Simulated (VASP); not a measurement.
# Li32F33 (a cell with a defect) in VASP: further runs, part 4 of 4

VASP 6.6.1. Earlier steps stand in the parts before.

## 5. Relaxation of the atoms, PBEsol

Contents of INCAR:

```
ALGO = Normal
EDIFF = 1E-7
EDIFFG = -0.03
ENCUT = 650
GGA = PS
GGA_COMPAT = F
IBRION = 2
ISIF = 2
ISMEAR = -1
ISYM = -1
KPAR = 1
LASPH = T
LCHARG = F
LREAL = Auto
LWAVE = F
NELECT = 326.0
NELM = 120
NELMIN = 4
NSW = 100
PREC = Accurate
SIGMA = 0.05
```

Contents of KPOINTS:

```
explicit points
1
Reciprocal
  0.25000000   0.25000000   0.25000000 1
```

Contents of POSCAR:

```
Li32F33
1.0
    8.0151850000      0.0000000000      0.0000000000
    0.0000000000      8.0151850000      0.0000000000
    0.0000000000      0.0000000000      8.0151850000
F Li
33 32
Direct
    0.2534640000      0.9999850000      0.0008760000
    0.2511730000      0.0025720000      0.5015580000
    0.2504730000      0.5024660000      0.9979780000
    0.1874670000      0.4468490000      0.5020180000
    0.7502080000      0.0012390000      0.0055200000
    0.7471080000      0.0006580000      0.4996370000
    0.7496700000      0.4987410000      0.0054500000
    0.7511260000      0.4976720000      0.4998690000
    0.0009120000      0.2492230000      0.0040840000
    0.0029870000      0.2517410000      0.5028460000
    0.9982270000      0.7468190000      0.9993500000
    0.9992050000      0.7500370000      0.5013460000
    0.4990850000      0.2529230000      0.0009740000
    0.5036810000      0.2504280000      0.4996120000
    0.4962550000      0.7510060000      0.9988080000
    0.4969260000      0.7513910000      0.4994890000
    0.9972860000      0.9970900000      0.2482840000
    0.9998240000      0.0019390000      0.7509440000
    0.9958210000      0.5014930000      0.2492260000
    0.0014560000      0.5008450000      0.7489920000
    0.4944580000      0.9981260000      0.2546820000
    0.4989310000      0.9969900000      0.7490800000
    0.5013460000      0.5042490000      0.2513160000
    0.5054160000      0.5040790000      0.7514510000
    0.2530120000      0.2499460000      0.2493520000
    0.2521810000      0.2532620000      0.7475870000
    0.2505330000      0.7484760000      0.2501960000
    0.2470130000      0.7486690000      0.7507630000
    0.7529530000      0.2474080000      0.2464630000
    0.7469640000      0.2495800000      0.7516460000
    0.7475370000      0.7480950000      0.2509220000
    0.7482730000      0.7488790000      0.7477530000
    0.3106650000      0.5569100000      0.5007870000
    0.0054210000      0.0014580000      0.0030870000
    0.9941060000      0.0004200000      0.5015760000
    0.0032210000      0.4981900000      0.9982210000
    0.9984510000      0.4985290000      0.4986300000
    0.4988280000      0.0018270000      0.0035150000
    0.5010610000      0.0035150000      0.4993480000
    0.4993040000      0.5004310000      0.9999610000
    0.5017710000      0.5052970000      0.4986680000
    0.2469070000      0.2515460000      0.0020950000
    0.2499560000      0.2468810000      0.4975690000
    0.2516730000      0.7506580000      0.0009500000
    0.2488470000      0.7495350000      0.5009210000
    0.7480750000      0.2492070000      0.9971170000
    0.7494580000      0.2462710000      0.5013400000
    0.7512300000      0.7528770000      0.9969940000
    0.7519190000      0.7484100000      0.5019620000
    0.2495950000      0.9999910000      0.2513480000
    0.2465150000      0.0008150000      0.7486140000
    0.2491160000      0.4942690000      0.2447860000
    0.2481550000      0.5032530000      0.7530700000
    0.7504880000      0.0006490000      0.2542360000
    0.7511100000      0.9978080000      0.7480190000
    0.7466610000      0.5036960000      0.2525830000
    0.7500160000      0.4979260000      0.7494780000
    0.9984840000      0.2479120000      0.2515400000
    0.9981010000      0.2520460000      0.7514020000
    0.0005950000      0.7520090000      0.2520630000
    0.9986870000      0.7519850000      0.7515590000
    0.4979550000      0.2506680000      0.2471730000
    0.4970290000      0.2489610000      0.7495030000
    0.4989170000      0.7516990000      0.2514190000
    0.5022790000      0.7520580000      0.7491180000
```

Launch:

```bash
> cat potpaw_PBE.64/F/POTCAR potpaw_PBE.64/Li_sv/POTCAR > POTCAR
> mpirun -np 4 vasp_std > vasp.out
```

Wall time 32 min (4 MPI ranks of Intel Xeon Platinum 8488C (Sapphire Rapids), shared host); peak memory 0.33 GiB.

It converged, with:

* Free energy: -315.2194 eV
* Energy gained by relaxing: 47.8 meV/atom
* Ionic steps: 19
* Largest force after relaxing: 0.019 eV/Å

Forces on the atoms (eV/Å):
```
F   -0.002 -0.003 -0.002
F    0.001  0.002  0.001
F   -0.001 -0.001 -0.001
F   -0.009 -0.009 -0.002
F   -0.005 -0.001 -0.001
F   -0.001 -0.001 -0.003
F    0.000 -0.001  0.001
F    0.002 -0.001 -0.001
F    0.014  0.013  0.000
F    0.011  0.008  0.000
F    0.002 -0.003 -0.001
F   -0.005  0.010 -0.003
F   -0.003  0.001  0.002
F    0.003 -0.010  0.000
F   -0.010 -0.014  0.003
F   -0.007 -0.007  0.000
F    0.008  0.002 -0.002
F    0.001  0.004  0.002
F   -0.003  0.005  0.005
F   -0.009  0.002  0.001
F    0.001 -0.003 -0.004
F   -0.002 -0.003 -0.003
F    0.007 -0.005  0.002
F    0.001 -0.002 -0.003
F    0.001 -0.002  0.010
F    0.008 -0.002 -0.006
F   -0.006  0.003 -0.002
F   -0.002  0.003 -0.004
F    0.000  0.001  0.001
F    0.001  0.000  0.005
F   -0.008  0.003  0.001
F   -0.003 -0.002  0.001
F    0.014  0.010 -0.002
Li   0.004  0.010  0.001
Li   0.002  0.001 -0.002
Li  -0.002  0.008  0.001
Li  -0.001  0.007  0.004
Li  -0.005 -0.008  0.002
Li  -0.005 -0.001 -0.001
Li   0.000 -0.012  0.003
Li   0.006 -0.006  0.004
Li   0.004 -0.004  0.000
Li   0.007 -0.015  0.006
Li  -0.005  0.003  0.000
Li  -0.006  0.017  0.003
Li   0.004  0.013 -0.002
Li   0.004  0.000 -0.001
Li  -0.004 -0.008 -0.003
Li   0.001 -0.002 -0.003
Li   0.001 -0.003  0.006
Li  -0.001 -0.003 -0.008
Li   0.000  0.003  0.011
Li  -0.004 -0.003 -0.006
Li   0.003  0.006  0.009
Li   0.000 -0.003 -0.016
Li  -0.001  0.004  0.008
Li  -0.002  0.003 -0.004
Li   0.006  0.008  0.005
Li   0.001  0.006 -0.004
Li  -0.006  0.007  0.006
Li  -0.004  0.008 -0.010
Li   0.006 -0.008  0.004
Li   0.006 -0.011 -0.004
Li  -0.003 -0.004  0.004
Li  -0.007 -0.011 -0.006
```

The path:
```
step  energy change (eV)  largest force (eV/Å)  pressure (GPa)
   1              0.0000                7.4667            1.15
   2             -1.5186                4.4631            0.56
   3             -2.0274                2.4101            0.28
   4             -2.8663                0.7220           -0.34
   5             -2.9234                0.6524           -0.37
   6             -2.9251                0.5633           -0.37
   7             -3.0124                0.2440           -0.37
   8             -3.0327                0.6596           -0.34
   9             -3.0759                0.2171           -0.35
  10             -3.0775                0.2955           -0.35
  11             -3.0949                0.1018           -0.33
  12             -3.0971                0.1617           -0.32
  13             -3.1035                0.0707           -0.31
  14             -3.1048                0.0963           -0.31
  15             -3.1073                0.0843           -0.32
  16             -3.1075                0.1343           -0.32
  17             -3.1093                0.0404           -0.32
  18             -3.1095                0.0348           -0.32
  19             -3.1101                0.0189           -0.32
```

Final structure:
```
F Li
1.0
     8.01519    0.00000    0.00000
     0.00000    8.01519    0.00000
     0.00000    0.00000    8.01519
F Li
33 32
Cartesian
  2.0006 0.0035 0.0045
  2.0001 0.0032 4.0108
  2.0017 4.0103 0.0025
  1.4296 3.4408 4.0225
  6.0087 0.0022 0.0044
  6.0073 0.0017 4.0122
  6.0091 4.0097 0.0023
  6.0085 4.0099 4.0107
  8.0112 2.0048 0.0043
  0.0149 2.0263 4.0127
  7.9946 6.0319 0.0041
  8.0024 6.0207 4.0116
  4.0232 1.9883 0.0026
  4.0126 1.9988 4.0102
  4.0044 6.0154 0.0024
  3.9877 5.9950 4.0085
  8.0086 0.0143 2.0297
  8.0104 0.0141 5.9947
  7.9958 4.0316 1.9855
  7.9945 4.0334 6.0387
  4.0052 8.0052 2.0286
  4.0059 8.0059 5.9944
  4.0233 3.9868 1.9817
  4.0222 3.9874 6.0352
  2.0242 1.9895 1.9857
  2.0233 1.9870 6.0387
  1.9773 6.0331 1.9841
  1.9775 6.0319 6.0353
  6.0209 2.0045 2.0276
  6.0213 2.0054 5.9936
  5.9965 6.0128 2.0265
  5.9950 6.0153 5.9953
  2.5800 4.5890 4.0011
  7.9984 0.0074 0.0044
  7.9683 7.9935 4.0134
  7.9864 4.0190 0.0033
  7.7685 4.1532 4.0038
  4.0164 8.0136 0.0032
  4.0471 0.0285 4.0117
  4.0332 4.0014 0.0006
  4.2494 3.8623 4.0115
  2.0114 1.9823 0.0036
  2.1425 1.7657 4.0029
  1.9905 6.0390 0.0022
  1.8528 6.2570 4.0148
  6.0146 1.9924 0.0039
  5.9868 1.9643 4.0118
  6.0031 6.0256 0.0042
  6.0319 6.0544 4.0124
  1.9996 0.0026 1.9461
  2.0004 0.0055 6.0774
  2.0022 4.0096 1.8699
  2.0008 4.0098 6.1492
  6.0070 8.0146 1.9892
  6.0079 0.0032 6.0360
  6.0077 4.0083 1.9435
  6.0099 4.0092 6.0755
  0.0046 2.0124 1.9558
  0.0077 2.0145 6.0677
  7.9982 6.0262 1.9553
  7.9969 6.0256 6.0685
  4.0195 1.9934 1.9545
  4.0180 1.9948 6.0656
  3.9938 6.0057 1.9531
  3.9955 6.0084 6.0682
```

Levels at points of the mesh, in eV from the Fermi level:
```tsv
k point	band 160	band 161	band 162	band 163	band 164	band 165	band 166	band 167
(0.25, 0.25, 0.25)	-0.56	-0.52	-0.50	-0.47	0.43	9.12	10.13	10.14
```

Caveat: the cell carries a net charge on a neutralising background, which shifts energy and pressure; the cell is charged against a uniform background, so pressure and absolute levels hang on convention; the PAW data sets were made with another functional, which shifts forces and pressure a little.
